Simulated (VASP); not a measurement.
# VN2 (I4/mcm) in VASP: further runs

Aim: see how the results for VN2 move with the level of theory and the settings. Levels: LDA, PBE, r2SCAN. Tasks: single point.

Everything below comes from runs of VASP 6.6.1. Logs are shortened: lines on timing, memory, paths and dates and some standing lists are left out, and cuts for length are marked.

## 1. The cell of the first run

Symmetry: I4/mcm, No. 140, tetragonal system. The conventional cell has a = 4.301 Å, b = 4.301 Å, c = 4.983 Å, α = 90.00°, β = 90.00°, γ = 90.00°. V (site symmetry 422) has 8 N at 2.13 Å and 2 V at 2.49 Å within 2.8 Å. Within 1.9 Å of N (site symmetry m2m) lie 1 N at 1.40 Å.

## 2. Single point, LDA

The input, INCAR:

```
SYSTEM = VN2
ALGO = Normal ; EDIFF = 1E-7
ENCUT = 520 ; GGA = CA
ISIF = 2 ; ISMEAR = 0
LASPH = .TRUE. ; LCHARG = .TRUE.
LELF = .TRUE. ; LREAL = .FALSE.
LVHAR = .TRUE. ; LWAVE = .FALSE.
NBANDS = 32 ; NELM = 100
PREC = Accurate ; SIGMA = 0.1
```

The input, KPOINTS:

```
k-points
0
G
  12 12 12
  0 0 0
```

The input, POSCAR:

```
VN2
1.0
   -2.1507500000      2.1507500000      2.4913500000
    2.1507500000     -2.1507500000      2.4913500000
    2.1507500000      2.1507500000     -2.4913500000
V N
2 4
Direct
    0.2500000000      0.2500000000      0.0000000000
    0.7500000000      0.7500000000      0.0000000000
    0.1151000000      0.6151000000      0.7302000000
    0.6151000000      0.8849000000      0.5000000000
    0.8849000000      0.3849000000      0.2698000000
    0.3849000000      0.1151000000      0.5000000000
```

Potentials or basis: VASP PAW LDA potentials, release 64 (V_sv, N).

Launch:

```
> cat potpaw_LDA.64/V_sv/POTCAR potpaw_LDA.64/N/POTCAR > POTCAR
> mpirun -np 1 vasp_std > vasp.out
```

OUTCAR:

```text
SYSTEM = VN2
   EDIFF = 1E-7
   ENCUT = 520
   GGA = CA
   ISIF = 2
   ISMEAR = 0
   LASPH = .TRUE.
   LREAL = .FALSE.
   NELM = 100
   PREC = Accurate

 ion  position               nearest neighbor table
   1  0.250  0.250  0.000-   5 2.13   3 2.13   4 2.13   6 2.13   6 2.13   3 2.13   4 2.13   5 2.13
                             2 2.49   2 2.49
   2  0.750  0.750  0.000-   5 2.13   3 2.13   4 2.13   6 2.13   4 2.13   6 2.13   3 2.13   5 2.13
                             1 2.49   1 2.49
   3  0.115  0.615  0.730-   5 1.40   1 2.13   1 2.13   2 2.13   2 2.13
   4  0.615  0.885  0.500-   6 1.40   2 2.13   1 2.13   2 2.13   1 2.13
   5  0.885  0.385  0.270-   3 1.40   2 2.13   1 2.13   2 2.13   1 2.13
   6  0.385  0.115  0.500-   4 1.40   1 2.13   2 2.13   1 2.13   2 2.13

  LATTYP: Found a body centered tetragonal cell.
 ALAT       =     4.3015000000
 C/A-ratio  =     1.1583633616

  Lattice vectors:

 A1 = (  -2.1507500000,   2.1507500000,   2.4913500000)
 A2 = (   2.1507500000,  -2.1507500000,   2.4913500000)
 A3 = (   2.1507500000,   2.1507500000,  -2.4913500000)

Analysis of symmetry for initial positions (statically):
=====================================================================
 Subroutine PRICEL returns:
 Original cell was already a primitive cell.

 Routine SETGRP: Setting up the symmetry group for a
 body centered tetragonal supercell.

 Subroutine GETGRP returns: Found 16 space group operations
 (whereof  8 operations were pure point group operations)
 out of a pool of 16 trial point group operations.

The static configuration has the point symmetry C_4h.
 The point group associated with its full space group is D_4h.

Analysis of symmetry for dynamics (positions and initial velocities):
=====================================================================
 Subroutine PRICEL returns:
 Original cell was already a primitive cell.

 Routine SETGRP: Setting up the symmetry group for a
 body centered tetragonal supercell.

 Subroutine GETGRP returns: Found 16 space group operations
 (whereof  8 operations were pure point group operations)
 out of a pool of 16 trial point group operations.

The dynamic configuration has the point symmetry C_4h.
 The point group associated with its full space group is D_4h.

 Subroutine INISYM returns: Found 16 space group operations
 (whereof  8 operations are pure point group operations),
 and found     1 'primitive' translations

----------------------------------------------------------------------------------------

                                     Primitive cell

  volume of cell :      46.0972

  direct lattice vectors                    reciprocal lattice vectors
    -2.150750000  2.150750000  2.491350000     0.000000000  0.232477043  0.200694403
     2.150750000 -2.150750000  2.491350000     0.232477043  0.000000000  0.200694403
     2.150750000  2.150750000 -2.491350000     0.232477043  0.232477043  0.000000000

  length of vectors
     3.931701406  3.931701406  3.931701406     0.307121830  0.307121830  0.328772187

  position of ions in fractional coordinates (direct lattice)
     0.250000000  0.250000000  0.000000000
     0.750000000  0.750000000  0.000000000
     0.115100000  0.615100000  0.730200000
     0.615100000  0.884900000  0.500000000
     0.884900000  0.384900000  0.269800000
     0.384900000  0.115100000  0.500000000

  ion indices of the primitive-cell ions
   primitive index   ion index
                 1           1
                 2           2
                 3           3
                 4           4
                 5           5
                 6           6

----------------------------------------------------------------------------------------

 KPOINTS: k-points

Automatic generation of k-mesh.
 Grid dimensions read from file:
 generate k-points for:   12   12   12

 Generating k-lattice:

  Cartesian coordinates                     Fractional coordinates (reciprocal lattice)
     0.000000000  0.019373087  0.016724534     0.083333333  0.000000000  0.000000000
     0.019373087  0.000000000  0.016724534     0.000000000  0.083333333  0.000000000
     0.019373087  0.019373087  0.000000000     0.000000000  0.000000000  0.083333333

  Length of vectors
     0.025593486  0.025593486  0.027397682

  Shift w.r.t. Gamma in fractional coordinates (k-lattice)
     0.000000000  0.000000000  0.000000000

 Subroutine IBZKPT returns following result:
 ===========================================

 Found    163 irreducible k-points:

 Following reciprocal coordinates:
            Coordinates               Weight
  0.000000  0.000000  0.000000      1.000000
  0.083333 -0.000000  0.000000      8.000000
  0.166667 -0.000000  0.000000      8.000000
  0.250000  0.000000  0.000000      8.000000
  0.333333 -0.000000  0.000000      8.000000
  0.416667  0.000000 -0.000000      8.000000
[... 16 lines left out ...]
  0.500000  0.166667  0.000000     16.000000
 -0.416667  0.166667  0.000000     16.000000
 [... further k-points ...]
   k-points           NKPTS =    163   k-points in BZ     NKDIM =    163   number of bands    NBANDS=     32
   number of dos      NEDOS =    301   number of ions     NIONS =      6
   total plane-waves  NPLWV =  27000
   dimension x,y,z NGX =    30 NGY =   30 NGZ =   30
   dimension x,y,z NGXF=    60 NGYF=   60 NGZF=   60
   ions per type =               2   4
   NGX,Y,Z   is equivalent  to a cutoff of  12.69, 12.69, 12.69 a.u.
   NGXF,Y,Z  is equivalent  to a cutoff of  25.37, 25.37, 25.37 a.u.
 SYSTEM =  VN2
   PREC   = accura    normal or accurate (medium, high low for compatibility)
   ISTART =      0    job   : 0-new  1-cont  2-samecut
   ICHARG =      2    charge: 1-file 2-atom 10-const
   ISPIN  =      1    spin polarized calculation?
   LNONCOLLINEAR =      F non collinear calculations
   LSORBIT =      F    spin-orbit coupling
   LASPH  =      T    aspherical Exc in radial PAW
   ENCUT  =  520.0 eV  38.22 Ry    6.18 a.u.   7.31  7.31  7.31*2*pi/ulx,y,z
   NELM   =    100;   NELMIN=  2; NELMDL= -5     # of ELM steps
   EDIFF  = 0.1E-06   stopping-criterion for ELM
   LREAL  =      F    real-space projection
   EDIFFG = 0.1E-05   stopping-criterion for IOM
   NSW    =      0    number of steps for IOM
   IBRION =     -1    ionic relax: 0-MD 1-quasi-New 2-CG
   NFREE  =      0    steps in history (QN), initial steepest desc. (CG)
   ISIF   =      2    stress and relaxation
   ISYM   =      2    0-nonsym 1-usesym 2-fastsym
   POTIM  = 0.5000    time-step for ionic-motion
   TEBEG  =    0.0;   TEEND  =   0.0 temperature during run
   PSTRESS=    0.0 pullay stress
   NELECT =      46.0000    total number of electrons
   NUPDOWN=      -1.0000    fix difference up-down
   EMIN   =  10.00;   EMAX   =-10.00  energy-range for DOS
   EFERMI =   0.00;   METHOD = LEGACY
   ISMEAR =     0;   SIGMA  =   0.10  broadening in eV -4-tet -1-fermi 0-gaus
   EFERMI_NEDOS =   21; number of points for ismear=-14 and -15
   IALGO  =     38    algorithm
   IMIX   =      4    mixing-type and parameters
     AMIX     =   0.40;   BMIX     =  1.00
     AMIX_MAG =   1.60;   BMIX_MAG =  1.00
  volume/ion in A,a.u.               =       7.68        51.85
  Fermi-wavevector in a.u.,A,eV,Ry     =   1.635947  3.091492 36.413581  2.676323
  Thomas-Fermi vector in A             =   2.727335
   LORBIT       =      0    0 simple, 1 ext, 2 COOP (PROOUT), +10 PAW based schemes
   GGA     = CA    functional components
   LHFCALC =     F    Hartree Fock is set to
   AEXX    =    0.0000 exact exchange contribution
   IVDW    =     0    specifies the selected vdW correction
   LEPSILON=     F    determine dielectric tensor
   LRPA    =     F    only Hartree local field effects (RPA)
 non-spin polarized calculation
 Gauss-broadening in eV      SIGMA  =   0.10
  energy-cutoff  :      520.00
  volume of cell :       46.10
 maximum number of plane-waves:      1268
 NGX is ok and might be reduce to    30
   NGX = 15   NGY = 15   NGZ = 15

 number of electron      46.0000003 magnetization

 Free energy of the ion-electron system (eV)
  ---------------------------------------------------
  ext. energy  EPLUGINS =         0.00000000
  ---------------------------------------------------
  free energy    TOTEN  =       -59.86799611 eV

  energy without entropy =      -59.85453335  energy(sigma->0) =      -59.86126473

 E-fermi :  11.2415     XC(G=0): -14.0419

 val. band max:       11.2377952502   @ k =   0.2500   0.2500   0.1667
 cond. band min:      11.2430803660   @ k =   0.5000   0.5000   0.0000
 fundamental gap:      0.0052851158
 Fermi energy:        11.2414818758

 k-point     1 :       0.0000    0.0000    0.0000
  band No.  band energies     occupation
      1     -53.5903      2.00000
      2     -53.4196      2.00000
      3     -28.1210      2.00000
      4     -27.8667      2.00000
      5     -27.8667      2.00000
      6     -27.8555      2.00000
[... 24 lines left out ...]
     31      13.5033      0.00000
     32      15.6949      0.00000

 k-point     2 :       0.0833   -0.0000    0.0000
  band No.  band energies     occupation
      1     -53.5873      2.00000
      2     -53.4225      2.00000
      3     -28.1073      2.00000
      4     -27.8674      2.00000
      5     -27.8671      2.00000
      6     -27.8569      2.00000
[... 24 lines left out ...]
     31      13.6192      0.00000
     32      15.5869      0.00000
[... 733 lines left out ...]
     31      14.0838      0.00000
     32      14.9304      0.00000

 k-point    24 :      -0.4167    0.1667    0.0000
  band No.  band energies     occupation
      1     -53.5574      2.00000
      2     -53.4511      2.00000
      3     -28.0189      2.00000
      4     -27.9563      2.00000
      5     -27.8816      2.00000
      6     -27.8537      2.00000
[... 24 lines left out ...]
     31      14.2330      0.00000
     32      14.9119      0.00000

 [... further k-points ...]

------------------------ aborting loop because EDIFF is reached ----------------------------------------

  FORCE on cell =-STRESS in cart. coord.  units (eV):
  Direction    XX          YY          ZZ          XY          YZ          ZX
  --------------------------------------------------------------------------------------
  -------------------------------------------------------------------------------------
  Total       -5.2963874     -5.2963874     -5.3489451      0.0000000     -0.0000000      0.0000000
  in kB     -184.0838681   -184.0838681   -185.9105880      0.0000000     -0.0000000      0.0000000
  external PRESSURE =    -184.6927747 kB  Pullay stress =       0.0000000 kB

 VOLUME and BASIS-vectors are now :
 -----------------------------------------------------------------------------
  energy-cutoff  :      520.00
  volume of cell :       46.10
      direct lattice vectors                 reciprocal lattice vectors
    -2.150750000  2.150750000  2.491350000     0.000000000  0.232477043  0.200694403
     2.150750000 -2.150750000  2.491350000     0.232477043  0.000000000  0.200694403
     2.150750000  2.150750000 -2.491350000     0.232477043  0.232477043  0.000000000

 POSITION                                       TOTAL-FORCE (eV/Angst)
 -----------------------------------------------------------------------------------
      0.00000      0.00000      1.24568        -0.000000     -0.000000     -0.000000
      0.00000      0.00000      3.73703        -0.000000     -0.000000     -0.000000
      2.64585      0.49510      0.00000        -0.383828     -0.383828     -0.000000
      1.65565      0.49510      2.49135         0.383828     -0.383828      0.000000
     -0.49510      1.65565      2.49135         0.383828      0.383828      0.000000
      0.49510      1.65565      0.00000        -0.383828      0.383828     -0.000000
 -----------------------------------------------------------------------------------
    total drift:                                0.000000      0.000000     -0.000000

  FREE ENERGIE OF THE ION-ELECTRON SYSTEM (eV)
  ---------------------------------------------------
  free  energy   TOTEN  =       -59.8679961146 eV

  energy  without entropy=      -59.8545333513  energy(sigma->0) =      -59.86126473
```

Wall time 2.4 min (1 thread of AMD EPYC 9R45 (Zen 5), shared host); peak memory 0.26 GiB.

What came out:

```yaml
Free_energy: -59.8680 eV
Pressure: -18.5 GPa
Largest_force: 0.543 eV/Å
Band_gap_on_the_k_mesh: zero (bands 23 and 24 overlap by 0.36 eV)
```

Forces in eV/Å, atoms in the order of the input:
```
V    0.000  0.000  0.000
V    0.000  0.000  0.000
N   -0.384 -0.384  0.000
N    0.384 -0.384  0.000
N    0.384  0.384  0.000
N   -0.384  0.384  0.000
```

Levels at points of the mesh, in eV from the Fermi level:
| k point | band 21 | band 22 | band 23 | band 24 | band 25 | band 26 |
| --- | --- | --- | --- | --- | --- | --- |
| (0.00, 0.00, 0.00) | -2.66 | -2.63 | -2.63 | 0.73 | 0.87 | 0.87 |
| (0.50, 0.00, 0.00) | -3.20 | -3.20 | 0.18 | 0.18 | 0.73 | 0.73 |
| (0.50, 0.50, 0.00) | -2.79 | -2.57 | -1.38 | 0.00 | 0.75 | 1.09 |
| (0.50, 0.50, 0.50) | -2.17 | -0.29 | -0.15 | -0.13 | -0.06 | 0.02 |

Caveat: the cell stands under tension; the run has no spin polarisation.

## 3. Single point, PBE

The input, INCAR:

```
  ALGO = Normal
  EDIFF = 1E-7
  ENCUT = 520
  GGA = PE
  ISIF = 2
  ISMEAR = 0
  LASPH = True
  LCHARG = False
  LREAL = False
  LWAVE = False
  NBANDS = 32
  NELM = 80
  PREC = Accurate
  SIGMA = 0.1
```

The input, KPOINTS:

```
k-points
0
Gamma
  12 12 12
```

POSCAR is that of step 2.

Potentials or basis: VASP PAW PBE potentials, release 64 (V_sv, N).

Launch:

```
> cat potpaw_PBE.64/V_sv/POTCAR potpaw_PBE.64/N/POTCAR > POTCAR
> mpirun -np 1 vasp_std > vasp.out
```

Wall time 2.2 min (1 thread of AMD EPYC 9R45 (Zen 5), shared host); peak memory 0.28 GiB.

The run converged. Its results:

```
Free energy            : -53.3470 eV
Pressure               : -0.2 GPa
Largest force          : 0.369 eV/Å
Band gap on the k mesh : zero (bands 23 and 24 overlap by 0.38 eV)
```

Forces in eV/Å, atoms in the order of the input:
```
V    0.000  0.000  0.000
V    0.000  0.000  0.000
N   -0.261 -0.261  0.000
N    0.261 -0.261  0.000
N    0.261  0.261  0.000
N   -0.261  0.261  0.000
```

Stress tensor (GPa, compression positive):
```
 0.26  0.00  0.00
 0.00  0.26  0.00
 0.00  0.00 -1.25
```

Levels at points of the mesh, in eV from the Fermi level:
```tsv
k point	band 19	band 20	band 21	band 22	band 23	band 24	band 25	band 26	band 27	band 28
(0.00, 0.00, 0.00)	-3.34	-2.90	-2.65	-2.62	-2.62	0.75	0.92	0.92	1.33	1.91
(0.50, 0.00, 0.00)	-3.38	-3.38	-3.17	-3.17	0.16	0.16	0.73	0.73	1.05	1.05
(0.50, 0.50, 0.00)	-4.90	-4.61	-2.78	-2.57	-1.38	0.00	0.80	1.10	1.83	2.18
(0.50, 0.50, 0.50)	-4.69	-2.14	-2.14	-0.28	-0.17	-0.08	-0.08	0.02	1.93	1.94
```

Caveat: the run has no spin polarisation. With open d or f shells a metallic result of PBE can be an artefact of self-interaction; +U or a hybrid may open a gap.

[end of part 1 of 2]
